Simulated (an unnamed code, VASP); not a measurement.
# Be: VASP beside the unnamed code

```
CELL_PARAMETERS angstrom
2.29954 0.00000 0.00000
-1.14977 1.99146 0.00000
0.00000 0.00000 3.46688
ATOMIC_POSITIONS crystal
Be 0.33333 0.66667 0.75000
Be 0.66667 0.33333 0.25000
```

Change from the starting cell: z stretched by -3 % at fixed volume.

Alike in both runs: task single point; functional PBEsol; k mesh 21 × 21 × 11; occupations fermi-dirac, width 0.05 eV; no spin polarisation.

|  | VASP | unnamed code |
| --- | --- | --- |
| version | VASP 6.6.1 | unnamed code |
| potentials or method | VASP PAW PBE potentials, release 64 (Be), cutoff 520 eV | all-electron LAPW, scalar-relativistic |

The unnamed code gave:

```
pressure (GPa)                                                : -0.9
traceless stress, the component that is largest in VASP (GPa) : 9.23
```

What did VASP give for the same quantities?

Pressure (GPa): -0.5; traceless stress, the component that is largest in VASP (GPa): 9.30.

VASP's potentials were made for PBE, not for PBEsol. The unnamed code ran all-electron here, and VASP with PAW potentials.
